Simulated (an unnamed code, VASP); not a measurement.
ZnS: VASP beside the unnamed code

```
CELL_PARAMETERS angstrom
3.82010 0.00000 0.00000
-1.91005 3.30831 0.00000
0.00000 0.00000 6.17009
ATOMIC_POSITIONS crystal
Zn 0.33333 0.66667 0.99891
Zn 0.66667 0.33333 0.49891
S 0.33333 0.66667 0.37609
S 0.66667 0.33333 0.87609
```

Alike in both runs: task single point; functional HSE06; k mesh 6 × 6 × 2; no spin polarisation.

|  | VASP | unnamed code |
| --- | --- | --- |
| version | VASP 6.6.1 | unnamed code |
| potentials or method | VASP PAW PBE potentials, release 64 (Zn, S) | scalar-relativistic, plane waves, PAW |
| plane-wave cutoff (eV) | 400 | 420 |
| occupations | gaussian, width 0.01 eV | fixed |
| valence electrons in the cell | 36 | 36 |

```csv
,VASP,unnamed code,unnamed code less VASP
gap on the k mesh at the Fermi level (eV),3.50,3.51,+0.009
least direct gap on the mesh (eV),3.50,3.51,+0.009
```

The k mesh is coarse, so the values compare programs but aren't converged.

Run times:

- unnamed code: 28 s of wall time on 4 threads of an Arm Neoverse V1, started by `dft run input.yaml --threads 4 --pin off --max-ram 10240MiB --backend cpu --events-out ev --progress --plain --runs-dir out`.

Each run was timed once on a host shared with other jobs, which can slow it. A time includes anything else that the run computed. The unnamed code was a development build.
